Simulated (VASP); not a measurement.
# Ga2SbN3 (P-3m1) in VASP: single point with PBE

Aim: the single point of Ga2SbN3 with PBE.

All numbers are computed with VASP 6.6.1; they aren't measurements. Logs are shortened: lines on timing, memory, paths and dates and some standing lists are left out, and cuts for length are marked.

**1. The cell of the first run**

The structure is trigonal, space group P-3m1 (No. 164). The conventional cell has a = 3.242 Å, b = 3.242 Å, c = 7.775 Å, α = 90.00°, β = 90.00°, γ = 120.00°. Within 2.9 Å of Ga (site symmetry 3m) lie 6 N at 2.20 to 2.23 Å. Sb (site symmetry -3m) has 6 N at 2.41 Å and 6 Sb at 3.24 Å and 6 Ga at 3.27 Å within 3.3 Å. N (site symmetry 3m) has 3 Ga at 2.20 Å and 3 Sb at 2.41 Å within 2.9 Å. Within 2.9 Å of N (site symmetry -3m) lie 6 Ga at 2.23 Å.

The cell was generated, and may not be a known phase.

**2. Single point, PBE**

Contents of INCAR:

```
SYSTEM = Ga2SbN3
PREC     = Accurate       ! precision mode
ENCUT    = 600            ! plane-wave cutoff, eV
EDIFF    = 1E-6           ! SCF threshold, eV
ISMEAR   = 0              ! smearing method
SIGMA    = 0.15           ! smearing width, eV
LREAL    = .FALSE.        ! projectors in reciprocal space
LASPH    = .TRUE.         ! aspherical terms in the spheres
NELM     = 120            ! most SCF steps
ALGO     = Normal         ! electronic algorithm
ISIF     = 2              ! what is computed and relaxed
LWAVE    = .FALSE.        ! write WAVECAR
LCHARG   = .TRUE.         ! write CHGCAR
GGA      = PE             ! functional
LELF     = .TRUE.         ! ELF
LVHAR    = .TRUE.       
NBANDS   = 32             ! bands
GGA_COMPAT= .FALSE.
```

Contents of KPOINTS:

```
Automatic mesh
0
G
  3 3 2
  0 0 0
```

Contents of POSCAR:

```
Ga2SbN3
1.0
    3.2416197649      0.0000000000      0.0000000000
   -1.6208098825      2.8073250658      0.0000000000
    0.0000000000      0.0000000000      7.7748497088
Ga Sb N
2 1 3
Direct
    0.3333333333      0.6666666667      0.3451605454
    0.6666666667      0.3333333333      0.6548394546
    0.0000000000      0.0000000000      0.0000000000
    0.3333333333      0.6666666667      0.8046224877
    0.6666666667      0.3333333333      0.1953775123
    0.0000000000      0.0000000000      0.5000000000
```

Potentials or basis: VASP PAW PBE potentials, release 64 (Ga_d, Sb, N).

Started as:

```console
> cat potpaw_PBE.64/Ga_d/POTCAR potpaw_PBE.64/Sb/POTCAR potpaw_PBE.64/N/POTCAR > POTCAR
> mpirun -np 1 vasp_std > vasp.out
```

OUTCAR:

```text
SYSTEM = Ga2SbN3
   PREC = Accurate
   ENCUT = 600
   EDIFF = 1E-6
   ISMEAR = 0
   LREAL = .FALSE.
   LASPH = .TRUE.
   NELM = 120
   ISIF = 2
   GGA = PE

 ion  position               nearest neighbor table
   1  0.333  0.667  0.345-   5 2.20   5 2.20   5 2.20   6 2.23   6 2.23   6 2.23   3 3.27   3 3.27
                             3 3.27
   2  0.667  0.333  0.655-   4 2.20   4 2.20   4 2.20   6 2.23   6 2.23   6 2.23   3 3.27   3 3.27
                             3 3.27
   3  0.000  0.000  0.000-   4 2.41   5 2.41   5 2.41   4 2.41   5 2.41   4 2.41   1 3.27   2 3.27
                             1 3.27   2 3.27   2 3.27   1 3.27
   4  0.333  0.667  0.805-   2 2.20   2 2.20   2 2.20   3 2.41   3 2.41   3 2.41
   5  0.667  0.333  0.195-   1 2.20   1 2.20   1 2.20   3 2.41   3 2.41   3 2.41
   6  0.000  0.000  0.500-   1 2.23   2 2.23   2 2.23   1 2.23   2 2.23   1 2.23

  LATTYP: Found a hexagonal cell.
 ALAT       =     3.2416197649
 C/A-ratio  =     2.3984459229

  Lattice vectors:

 A1 = (   3.2416197649,   0.0000000000,   0.0000000000)
 A2 = (  -1.6208098825,   2.8073250658,   0.0000000000)
 A3 = (   0.0000000000,   0.0000000000,   7.7748497088)

Analysis of symmetry for initial positions (statically):
=====================================================================
 Subroutine PRICEL returns:
 Original cell was already a primitive cell.

 Routine SETGRP: Setting up the symmetry group for a
 hexagonal supercell.

 Subroutine GETGRP returns: Found 12 space group operations
 (whereof 12 operations were pure point group operations)
 out of a pool of 24 trial point group operations.

The static configuration has the point symmetry D_3d.

Analysis of symmetry for dynamics (positions and initial velocities):
=====================================================================
 Subroutine PRICEL returns:
 Original cell was already a primitive cell.

 Routine SETGRP: Setting up the symmetry group for a
 hexagonal supercell.

 Subroutine GETGRP returns: Found 12 space group operations
 (whereof 12 operations were pure point group operations)
 out of a pool of 24 trial point group operations.

The dynamic configuration has the point symmetry D_3d.

 Subroutine INISYM returns: Found 12 space group operations
 (whereof 12 operations are pure point group operations),
 and found     1 'primitive' translations

[... 85 lines left out ...]
   EDIFFG = 0.1E-04   stopping-criterion for IOM
   NSW    =      0    number of steps for IOM
   IBRION =     -1    ionic relax: 0-MD 1-quasi-New 2-CG
   NFREE  =      0    steps in history (QN), initial steepest desc. (CG)
   ISIF   =      2    stress and relaxation
   ISYM   =      2    0-nonsym 1-usesym 2-fastsym
   POTIM  = 0.5000    time-step for ionic-motion
   TEBEG  =    0.0;   TEEND  =   0.0 temperature during run
   PSTRESS=    0.0 pullay stress
   NELECT =      46.0000    total number of electrons
   NUPDOWN=      -1.0000    fix difference up-down
   EMIN   =  10.00;   EMAX   =-10.00  energy-range for DOS
   EFERMI =   0.00;   METHOD = LEGACY
   ISMEAR =     0;   SIGMA  =   0.15  broadening in eV -4-tet -1-fermi 0-gaus
   EFERMI_NEDOS =   21; number of points for ismear=-14 and -15
   IALGO  =     38    algorithm
   IMIX   =      4    mixing-type and parameters
     AMIX     =   0.40;   BMIX     =  1.00
     AMIX_MAG =   1.60;   BMIX_MAG =  1.00
  volume/ion in A,a.u.               =      11.79        79.58
  Fermi-wavevector in a.u.,A,eV,Ry     =   1.418225  2.680057 27.366249  2.011363
  Thomas-Fermi vector in A             =   2.539373
   LORBIT       =      0    0 simple, 1 ext, 2 COOP (PROOUT), +10 PAW based schemes
   GGA     = PE    functional components
   LHFCALC =     F    Hartree Fock is set to
   AEXX    =    0.0000 exact exchange contribution
   IVDW    =     0    specifies the selected vdW correction
   LEPSILON=     F    determine dielectric tensor
   LRPA    =     F    only Hartree local field effects (RPA)
 non-spin polarized calculation
 Gauss-broadening in eV      SIGMA  =   0.15
  energy-cutoff  :      600.00
  volume of cell :       70.75
 maximum number of plane-waves:      2408
 NGX is ok and might be reduce to    28

 number of electron      46.0000001 magnetization

 Free energy of the ion-electron system (eV)
  ---------------------------------------------------
  ext. energy  EPLUGINS =         0.00000000
  ---------------------------------------------------
  free energy    TOTEN  =       -32.14993271 eV

  energy without entropy =      -32.13573581  energy(sigma->0) =      -32.14283426

 E-fermi :   9.0640     XC(G=0): -12.0570

 val. band max:        9.0331836590   @ k =   0.0000   0.0000   0.5000
 cond. band min:       9.4925459607   @ k =   0.3333   0.0000   0.5000
 fundamental gap:      0.4593623017
 Fermi energy:         9.0639805374

 k-point     1 :       0.0000    0.0000    0.0000
  band No.  band energies     occupation
      1      -8.6585      2.00000
      2      -7.0313      2.00000
      3      -6.6580      2.00000
      4      -6.2854      2.00000
      5      -6.2854      2.00000
      6      -6.2625      2.00000
[... 199 lines left out ...]
     31      16.7951      0.00000
     32      16.8462      0.00000

------------------------ aborting loop because EDIFF is reached ----------------------------------------

  FORCE on cell =-STRESS in cart. coord.  units (eV):
  Direction    XX          YY          ZZ          XY          YZ          ZX
  --------------------------------------------------------------------------------------
  -------------------------------------------------------------------------------------
  Total        0.0013490      0.0013490     -0.0458128     -0.0000000      0.0000000      0.0000000
  in kB        0.0305476      0.0305476     -1.0374112     -0.0000000      0.0000000      0.0000000
  external PRESSURE =      -0.3254387 kB  Pullay stress =       0.0000000 kB

 VOLUME and BASIS-vectors are now :
 -----------------------------------------------------------------------------
  energy-cutoff  :      600.00
  volume of cell :       70.75
      direct lattice vectors                 reciprocal lattice vectors
     3.241619765  0.000000000  0.000000000     0.308487754  0.178105488  0.000000000
    -1.620809882  2.807325066  0.000000000     0.000000000  0.356210975  0.000000000
     0.000000000  0.000000000  7.774849709     0.000000000  0.000000000  0.128619850

 POSITION                                       TOTAL-FORCE (eV/Angst)
 -----------------------------------------------------------------------------------
     -0.00000      1.87155      2.68357         0.000000     -0.000000      0.001535
      1.62081      0.93578      5.09128        -0.000000      0.000000     -0.001535
      0.00000      0.00000      0.00000         0.000000      0.000000      0.000000
     -0.00000      1.87155      6.25582         0.000000     -0.000000      0.062985
      1.62081      0.93578      1.51903        -0.000000      0.000000     -0.062985
      0.00000      0.00000      3.88742         0.000000      0.000000      0.000000
 -----------------------------------------------------------------------------------
    total drift:                                0.000000     -0.000000      0.000000

  FREE ENERGIE OF THE ION-ELECTRON SYSTEM (eV)
  ---------------------------------------------------
  free  energy   TOTEN  =       -32.1499327072 eV

  energy  without entropy=      -32.1357358074  energy(sigma->0) =      -32.14283426
```

OSZICAR:

```text
N       E                     dE             d eps       ncg     rms          rms(c)
DAV:   1     0.448705301673E+03    0.44871E+03   -0.22789E+04   440   0.253E+03
DAV:   2     0.316301159341E+02   -0.41708E+03   -0.39216E+03   432   0.614E+02
DAV:   3    -0.339668125102E+02   -0.65597E+02   -0.63365E+02   464   0.171E+02
DAV:   4    -0.375667330241E+02   -0.35999E+01   -0.35584E+01   488   0.448E+01
DAV:   5    -0.376784107373E+02   -0.11168E+00   -0.11160E+00   472   0.746E+00    0.130E+01
DAV:   6    -0.321459176103E+02    0.55325E+01   -0.19848E+01   656   0.441E+01    0.571E+00
DAV:   7    -0.321922201948E+02   -0.46303E-01   -0.21993E+00   472   0.115E+01    0.304E+00
DAV:   8    -0.321612085741E+02    0.31012E-01   -0.18326E-01   520   0.283E+00    0.125E+00
DAV:   9    -0.321496253953E+02    0.11583E-01   -0.26060E-02   584   0.187E+00    0.240E-01
DAV:  10    -0.321497375701E+02   -0.11217E-03   -0.35550E-03   456   0.487E-01    0.145E-01
DAV:  11    -0.321499310301E+02   -0.19346E-03   -0.45247E-04   544   0.154E-01    0.457E-02
DAV:  12    -0.321499345521E+02   -0.35221E-05   -0.11901E-04   472   0.689E-02    0.122E-02
DAV:  13    -0.321499328426E+02    0.17096E-05   -0.16256E-05   496   0.300E-02    0.335E-03
DAV:  14    -0.321499327072E+02    0.13537E-06   -0.20672E-06   432   0.112E-02
   1 F= -.32149933E+02 E0= -.32142834E+02  d E =-.141969E-01
```

stdout:

```text
POSCAR found type information on POSCAR GaSbN
 POSCAR found :  3 types and       6 ions
 scaLAPACK will be used
 LDA part: xc-table for (Slater+PW92), standard interpolation
 POSCAR, INCAR and KPOINTS ok, starting setup
 FFT: planning ... GRIDC
 FFT: planning ... GRID_SOFT
 FFT: planning ... GRID
 WAVECAR not read
 entering main loop
```

Wall time 29 s (1 thread of Intel Xeon 8481C, shared host); peak memory 0.22 GiB.

Results:

| Item | Value |
| --- | --- |
| Free energy | -32.1499 eV |
| Pressure | 0.0 GPa |
| Largest force | 0.063 eV/Å |
| Band gap on the k mesh | 0.04 eV (least direct gap 0.10 eV) |

Forces in eV/Å, atoms in the order of the input:
```
Ga   0.000  0.000  0.002
Ga   0.000  0.000 -0.002
Sb   0.000  0.000  0.000
N    0.000  0.000  0.063
N    0.000  0.000 -0.063
N    0.000  0.000  0.000
```

Caveat: the k points lie up to 0.75 Å⁻¹ apart; semilocal functionals underestimate gaps, and a narrow one can read as zero; spin-orbit coupling is left out, which moves the levels of the heavy elements. A k mesh can miss the band edges.

The gap in the log of VASP goes by the Fermi energy; the results here count the filled bands.